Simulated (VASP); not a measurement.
MoSe2, 6 atoms in the cell. The cell holds a slab with vacuum, 6 atoms: a = 3.280 Å, b = 3.280 Å, c = 39.453 Å, α = 90.00°, β = 90.00°, γ = 120.00°. 

| Quantity | Value |
| --- | --- |
| Program | VASP 6.6.1 |
| Task | single point |
| Functional | r2SCAN |
| Dispersion | D3(BJ) |
| Potentials or basis | VASP PAW PBE potentials, release 64 (Se, Mo_sv) |
| Cutoff | 440 eV |
| k mesh | 12 × 12 × 1 |
| Occupations | gaussian, width 0.02 eV |
| Spin | no spin polarisation |
| Dipole correction | yes |
| Further INCAR settings | ALGO = Normal; EDIFF = 1e-06; NBANDS = 35 |

Potentials or basis: VASP PAW PBE potentials, release 64 (Se, Mo_sv).

The run is started by

```bash
$ cat potpaw_PBE.64/Se/POTCAR potpaw_PBE.64/Mo_sv/POTCAR > POTCAR
$ cp INCAR.step1 INCAR
$ mpirun -np 1 vasp_std > vasp.out
$ cp INCAR.step2 INCAR
$ mpirun -np 1 vasp_std > vasp.out
```

Hardware: 1 thread of Oxide Virtual Turin-like Processor, with other jobs on the host.

Estimate the wall time of this run.

Wall time 37 min on 1 thread of Oxide Virtual Turin-like Processor, on a shared host, peak memory 0.48 GiB. Counts: k points 19.
